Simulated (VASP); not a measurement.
# Nb2SiO3: single point with PBE

The system is Nb2SiO3.

```
CELL_PARAMETERS angstrom
2.88259 0.00000 0.00000
0.00000 2.88259 0.00000
0.00000 0.00000 8.12597
ATOMIC_POSITIONS crystal
Nb 0.00000 0.00000 0.92256
Nb 0.50000 0.50000 0.50927
Si 0.50000 0.50000 0.17359
O 0.00000 0.00000 0.65842
O 0.00000 0.00000 0.38538
O 0.50000 0.50000 0.85078
```

The cell was generated, and may not be a known phase.

```json
{
 "Program": "VASP 6.6.1",
 "Task": "single point",
 "Functional": "PBE",
 "Potentials or basis": "VASP PAW PBE potentials, release 64 (Nb_sv, Si, O)",
 "Cutoff": "600 eV",
 "k mesh": "4 × 4 × 2",
 "Occupations": "gaussian, width 0.15 eV",
 "Spin": "no spin polarisation",
 "Dipole correction": "no",
 "Further INCAR settings": "ALGO = Normal; EDIFF = 1e-06; NBANDS = 33"
}
```

```json
{
 "Pressure": "-0.5 GPa",
 "Largest force": "0.031 eV/Å",
 "Band gap on the k mesh": "zero (bands 24 and 25 overlap by 0.78 eV)"
}
```

Forces on the atoms (eV/Å):
```
Nb   0.000  0.000  0.011
Nb   0.000  0.000 -0.015
Si   0.000  0.000 -0.018
O    0.000  0.000 -0.027
O    0.000  0.000  0.017
O    0.000  0.000  0.031
```

Stress tensor (GPa, compression positive):
```
-0.59  0.00  0.00
 0.00 -0.59  0.00
 0.00  0.00 -0.20
```

Levels at points of the mesh, in eV from the Fermi level:
```tsv
k point	band 21	band 22	band 23	band 24	band 25	band 26	band 27	band 28
(0.00, 0.00, 0.00)	-3.76	-3.72	-3.72	-0.24	0.55	1.17	1.17	1.86
(0.50, 0.00, 0.00)	-3.45	-2.82	-1.66	0.24	0.41	0.99	1.14	1.36
(0.50, 0.50, 0.00)	-3.19	-3.19	-3.08	0.40	0.69	1.90	1.90	2.65
(0.00, 0.00, 0.50)	-3.72	-3.72	-2.80	-0.84	0.64	1.18	1.18	1.86
(0.50, 0.00, 0.50)	-3.44	-2.69	-2.30	0.18	0.55	1.16	1.31	1.41
(0.50, 0.50, 0.50)	-3.47	-3.15	-3.15	-0.59	1.52	1.75	1.75	2.96
```

Wall time 60 s on 1 thread of Intel(R) Xeon(R) Processor (Emerald Rapids), on a shared host, peak memory 0.2 GiB.

Caveat: the k points lie up to 0.54 Å⁻¹ apart, too coarse for converged energies and pressures of a metal.
